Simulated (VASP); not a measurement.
# Ge5S (P4/mmm) in VASP: further runs, part 2 of 2

VASP 6.6.1.

## 3. Single point, PBE

This run uses another cell than the first one, of 21.23 Å³/atom.

INCAR reads:

```
PREC     = Accurate       # precision mode
ENCUT    = 520            # plane-wave cutoff, eV
EDIFF    = 1E-6           # SCF threshold, eV
ISMEAR   = 0              # smearing method
SIGMA    = 0.1            # smearing width, eV
LREAL    = F              # projectors in reciprocal space
LASPH    = T              # aspherical terms in the spheres
NELM     = 100            # most SCF steps
ALGO     = Normal         # electronic algorithm
ISIF     = 2              # what is computed and relaxed
LWAVE    = F              # write WAVECAR
LCHARG   = F              # write CHGCAR
GGA      = PE             # functional
NBANDS   = 47             # bands
```

KPOINTS reads:

```
regular mesh
0
Gamma
  4 4 4
```

POSCAR reads:

```
Ge5S
1.0
    5.8070656400      0.0000000000      0.0000000000
    0.0000000000      5.8070656400      0.0000000000
    0.0000000000      0.0000000000      3.7779824200
Ge S
5 1
Direct
    0.7927053200      0.5000000000      0.0000000000
    0.2072946800      0.5000000000      0.0000000000
    0.5000000000      0.7927053200      0.0000000000
    0.5000000000      0.2072946800      0.0000000000
    0.5000000000      0.5000000000      0.0000000000
    0.0000000000      0.0000000000      0.5000000000
```

Potentials or basis: VASP PAW PBE potentials, release 64 (Ge_d, S).

On the command line:

```bash
$ cat potpaw_PBE.64/Ge_d/POTCAR potpaw_PBE.64/S/POTCAR > POTCAR
$ mpirun -np 1 vasp_std > vasp.out
```

OUTCAR:

```text
PREC = Accurate
   ENCUT = 520
   EDIFF = 1E-6
   ISMEAR = 0
   LREAL = F
   LASPH = T
   NELM = 100
   ISIF = 2
   GGA = PE

 ion  position               nearest neighbor table
   1  0.793  0.500  0.000-   5 1.70   4 2.40   3 2.40   2 2.41
   2  0.207  0.500  0.000-   5 1.70   4 2.40   3 2.40   1 2.41
   3  0.500  0.793  0.000-   5 1.70   2 2.40   1 2.40   4 2.41
   4  0.500  0.207  0.000-   5 1.70   2 2.40   1 2.40   3 2.41
   5  0.500  0.500  0.000-   1 1.70   2 1.70   3 1.70   4 1.70
   6  0.000  0.000  0.500-

  LATTYP: Found a simple tetragonal cell.
 ALAT       =     5.8070656400
 C/A-ratio  =     0.6505837292

  Lattice vectors:

 A1 = (   5.8070656400,   0.0000000000,   0.0000000000)
 A2 = (   0.0000000000,   5.8070656400,   0.0000000000)
 A3 = (   0.0000000000,   0.0000000000,   3.7779824200)

Analysis of symmetry for initial positions (statically):
=====================================================================
 Subroutine PRICEL returns:
 Original cell was already a primitive cell.

 Routine SETGRP: Setting up the symmetry group for a
 simple tetragonal supercell.

 Subroutine GETGRP returns: Found 16 space group operations
 (whereof 16 operations were pure point group operations)
 out of a pool of 16 trial point group operations.

The static configuration has the point symmetry D_4h.

Analysis of symmetry for dynamics (positions and initial velocities):
=====================================================================
 Subroutine PRICEL returns:
 Original cell was already a primitive cell.

 Routine SETGRP: Setting up the symmetry group for a
 simple tetragonal supercell.

 Subroutine GETGRP returns: Found 16 space group operations
 (whereof 16 operations were pure point group operations)
 out of a pool of 16 trial point group operations.

The dynamic configuration has the point symmetry D_4h.

 Subroutine INISYM returns: Found 16 space group operations
 (whereof 16 operations are pure point group operations),
 and found     1 'primitive' translations

----------------------------------------------------------------------------------------

                                     Primitive cell

  volume of cell :     127.4012

  direct lattice vectors                    reciprocal lattice vectors
     5.807065640  0.000000000  0.000000000     0.172204012  0.000000000  0.000000000
     0.000000000  5.807065640  0.000000000     0.000000000  0.172204012  0.000000000
     0.000000000  0.000000000  3.777982420     0.000000000  0.000000000  0.264691544

  length of vectors
     5.807065640  5.807065640  3.777982420     0.172204012  0.172204012  0.264691544

  position of ions in fractional coordinates (direct lattice)
     0.792705320  0.500000000  0.000000000
     0.207294680  0.500000000  0.000000000
     0.500000000  0.792705320  0.000000000
     0.500000000  0.207294680  0.000000000
     0.500000000  0.500000000  0.000000000
     0.000000000  0.000000000  0.500000000

  ion indices of the primitive-cell ions
   primitive index   ion index
                 1           1
                 2           2
                 3           3
                 4           4
                 5           5
                 6           6
[... 26 lines left out ...]

 Following reciprocal coordinates:
            Coordinates               Weight
  0.000000  0.000000  0.000000      1.000000
  0.250000  0.000000  0.000000      4.000000
  0.500000  0.000000  0.000000      2.000000
  0.250000  0.250000  0.000000      4.000000
  0.500000  0.250000  0.000000      4.000000
  0.500000  0.500000  0.000000      1.000000
[... 10 lines left out ...]
  0.500000  0.250000  0.500000      4.000000
  0.500000  0.500000  0.500000      1.000000
   k-points           NKPTS =     18   k-points in BZ     NKDIM =     18   number of bands    NBANDS=     47
   number of dos      NEDOS =    301   number of ions     NIONS =      6
   total plane-waves  NPLWV =  64512
   dimension x,y,z NGX =    48 NGY =   48 NGZ =   28
   dimension x,y,z NGXF=    96 NGYF=   96 NGZF=   56
   ions per type =               5   1
   NGX,Y,Z   is equivalent  to a cutoff of  13.74, 13.74, 12.32 a.u.
   NGXF,Y,Z  is equivalent  to a cutoff of  27.48, 27.48, 24.64 a.u.
 SYSTEM =  unknown system
   PREC   = accura    normal or accurate (medium, high low for compatibility)
   ISTART =      0    job   : 0-new  1-cont  2-samecut
   ICHARG =      2    charge: 1-file 2-atom 10-const
   ISPIN  =      1    spin polarized calculation?
   LNONCOLLINEAR =      F non collinear calculations
   LSORBIT =      F    spin-orbit coupling
   LASPH  =      T    aspherical Exc in radial PAW
   ENCUT  =  520.0 eV  38.22 Ry    6.18 a.u.  10.80 10.80  7.02*2*pi/ulx,y,z
   NELM   =    100;   NELMIN=  2; NELMDL= -5     # of ELM steps
   EDIFF  = 0.1E-05   stopping-criterion for ELM
   LREAL  =      F    real-space projection
   EDIFFG = 0.1E-04   stopping-criterion for IOM
   NSW    =      0    number of steps for IOM
   IBRION =     -1    ionic relax: 0-MD 1-quasi-New 2-CG
   NFREE  =      0    steps in history (QN), initial steepest desc. (CG)
   ISIF   =      2    stress and relaxation
   ISYM   =      2    0-nonsym 1-usesym 2-fastsym
   POTIM  = 0.5000    time-step for ionic-motion
   TEBEG  =    0.0;   TEEND  =   0.0 temperature during run
   PSTRESS=    0.0 pullay stress
   NELECT =      76.0000    total number of electrons
   NUPDOWN=      -1.0000    fix difference up-down
   EMIN   =  10.00;   EMAX   =-10.00  energy-range for DOS
   EFERMI =   0.00;   METHOD = LEGACY
   ISMEAR =     0;   SIGMA  =   0.10  broadening in eV -4-tet -1-fermi 0-gaus
   EFERMI_NEDOS =   21; number of points for ismear=-14 and -15
   IALGO  =     38    algorithm
   IMIX   =      4    mixing-type and parameters
     AMIX     =   0.40;   BMIX     =  1.00
     AMIX_MAG =   1.60;   BMIX_MAG =  1.00
  volume/ion in A,a.u.               =      21.23       143.29
  Fermi-wavevector in a.u.,A,eV,Ry     =   1.378124  2.604276 25.840527  1.899225
  Thomas-Fermi vector in A             =   2.503214
   LORBIT       =      0    0 simple, 1 ext, 2 COOP (PROOUT), +10 PAW based schemes
   GGA     = PE    functional components
   LHFCALC =     F    Hartree Fock is set to
   AEXX    =    0.0000 exact exchange contribution
   IVDW    =     0    specifies the selected vdW correction
   LEPSILON=     F    determine dielectric tensor
   LRPA    =     F    only Hartree local field effects (RPA)
 non-spin polarized calculation
 Gauss-broadening in eV      SIGMA  =   0.10
  energy-cutoff  :      520.00
  volume of cell :      127.40
 maximum number of plane-waves:      3448
 NGX is ok and might be reduce to    48

 number of electron      75.9999996 magnetization

 Free energy of the ion-electron system (eV)
  ---------------------------------------------------
  ext. energy  EPLUGINS =         0.00000000
  ---------------------------------------------------
  free energy    TOTEN  =         8.30693626 eV

  energy without entropy =        8.34597853  energy(sigma->0) =        8.32645739

 E-fermi :   4.8589     XC(G=0):  -9.9674

 val. band max:        4.8566228627   @ k =   0.2500   0.0000   0.2500
 cond. band min:       4.8742158894   @ k =   0.2500   0.2500   0.5000
 fundamental gap:      0.0175930267
 Fermi energy:         4.8589090571

 k-point     1 :       0.0000    0.0000    0.0000
  band No.  band energies     occupation
      1     -25.7477      2.00000
      2     -24.8136      2.00000
      3     -24.5385      2.00000
      4     -23.9935      2.00000
      5     -23.9935      2.00000
      6     -21.6166      2.00000
[... 889 lines left out ...]
     46       9.8750      0.00000
     47      11.6028      0.00000

------------------------ aborting loop because EDIFF is reached ----------------------------------------

  FORCE on cell =-STRESS in cart. coord.  units (eV):
  Direction    XX          YY          ZZ          XY          YZ          ZX
  --------------------------------------------------------------------------------------
  -------------------------------------------------------------------------------------
  Total      111.8960484    111.8960484     -4.9650046      0.0000000     -0.0000000      0.0000000
  in kB     1407.1873717   1407.1873717    -62.4391287      0.0000000     -0.0000000      0.0000000
  external PRESSURE =     917.3118716 kB  Pullay stress =       0.0000000 kB

 VOLUME and BASIS-vectors are now :
 -----------------------------------------------------------------------------
  energy-cutoff  :      520.00
  volume of cell :      127.40
      direct lattice vectors                 reciprocal lattice vectors
     5.807065640  0.000000000  0.000000000     0.172204012  0.000000000  0.000000000
     0.000000000  5.807065640  0.000000000     0.000000000  0.172204012  0.000000000
     0.000000000  0.000000000  3.777982420     0.000000000  0.000000000  0.264691544

 POSITION                                       TOTAL-FORCE (eV/Angst)
 -----------------------------------------------------------------------------------
      4.60329      2.90353      0.00000        31.786654      0.000000      0.000000
      1.20377      2.90353      0.00000       -31.786654     -0.000000      0.000000
      2.90353      4.60329      0.00000         0.000000     31.786654      0.000000
      2.90353      1.20377      0.00000        -0.000000    -31.786654     -0.000000
      2.90353      2.90353      0.00000         0.000000      0.000000      0.000000
      0.00000      0.00000      1.88899         0.000000      0.000000      0.000000
 -----------------------------------------------------------------------------------
    total drift:                                0.000000     -0.000000      0.000000

  FREE ENERGIE OF THE ION-ELECTRON SYSTEM (eV)
  ---------------------------------------------------
  free  energy   TOTEN  =         8.3069362551 eV

  energy  without entropy=        8.3459785314  energy(sigma->0) =        8.32645739
```

It took 94 s on 1 thread of Intel Xeon 6975P-C (Granite Rapids), shared host; peak memory 0.27 GiB.

Results:

```
Free energy            : 8.3069 eV
Pressure               : 91.7 GPa
Largest force          : 31.787 eV/Å
Band gap on the k mesh : zero (bands 38 and 39 overlap by 2.76 eV)
```

Forces on the atoms (eV/Å):
```
Ge   31.787   0.000   0.000
Ge  -31.787   0.000   0.000
Ge    0.000  31.787   0.000
Ge    0.000 -31.787   0.000
Ge    0.000   0.000   0.000
S     0.000   0.000   0.000
```

Stress tensor (GPa, compression positive):
```
140.72   0.00   0.00
  0.00 140.72   0.00
  0.00   0.00  -6.24
```

Levels at points of the mesh, in eV from the Fermi level:
| k point | band 35 | band 36 | band 37 | band 38 | band 39 | band 40 | band 41 | band 42 |
| --- | --- | --- | --- | --- | --- | --- | --- | --- |
| (0.00, 0.00, 0.00) | -1.98 | 0.14 | 1.75 | 1.75 | 1.77 | 1.77 | 2.47 | 2.69 |
| (0.50, 0.00, 0.00) | -0.39 | -0.37 | -0.22 | 0.56 | 0.92 | 1.79 | 2.30 | 3.08 |
| (0.50, 0.50, 0.00) | -1.65 | -0.87 | -0.87 | 0.14 | 0.24 | 0.24 | 2.84 | 3.16 |
| (0.00, 0.00, 0.50) | -1.84 | -1.33 | -0.84 | -0.04 | -0.04 | 0.73 | 0.73 | 1.36 |
| (0.50, 0.00, 0.50) | -2.08 | -1.88 | -1.46 | -1.19 | -1.01 | 1.08 | 2.18 | 3.18 |
| (0.50, 0.50, 0.50) | -3.41 | -2.72 | -0.88 | -0.72 | 0.23 | 0.23 | 2.81 | 3.47 |

Caveat: the k points lie up to 0.42 Å⁻¹ apart, too coarse for converged energies and pressures of a metal; forces of over 1 eV/Å act on the atoms, so gaps and moduli don't describe the material at rest.

The gap in the log of VASP goes by the Fermi energy; the results here count the filled bands.